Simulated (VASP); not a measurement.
A run of VASP 6.6.1:

File INCAR:

```
PREC = Accurate
ENCUT = 500
EDIFF = 1E-6
ISMEAR = -1
SIGMA = 0.1
LREAL = F
LASPH = T
NELM = 120
ALGO = Normal
ISIF = 2
LWAVE = F
LCHARG = F
GGA = PS
NBANDS = 19
GGA_COMPAT = F
```

File KPOINTS:

```
Automatic mesh
0
Gamma
  12 12 12
```

The input POSCAR:

```
Cr
1.0
    0.0000000000      2.4020058924      2.4020058924
    2.4020058924      0.0000000000      2.4020058924
    2.4020058924      2.4020058924      0.0000000000
Cr
2
Direct
    0.1250000000      0.1250000000      0.1250000000
    0.8750000000      0.8750000000      0.8750000000
```

Potentials or basis: VASP PAW PBE potentials, release 64 (Cr_pv).

Command:

```bash
$ cat potpaw_PBE.64/Cr_pv/POTCAR > POTCAR
$ mpirun -np 1 vasp_std > vasp.out
```

Hardware: 1 thread of Intel Xeon 8259CL, with other jobs on the host.

Task: How long does it take, and how much memory?

Result: It took 35 s on 1 thread of Intel Xeon 8259CL, with other jobs on the host, peak memory 0.17 GiB. Counts: scf iterations 12, k points 72.
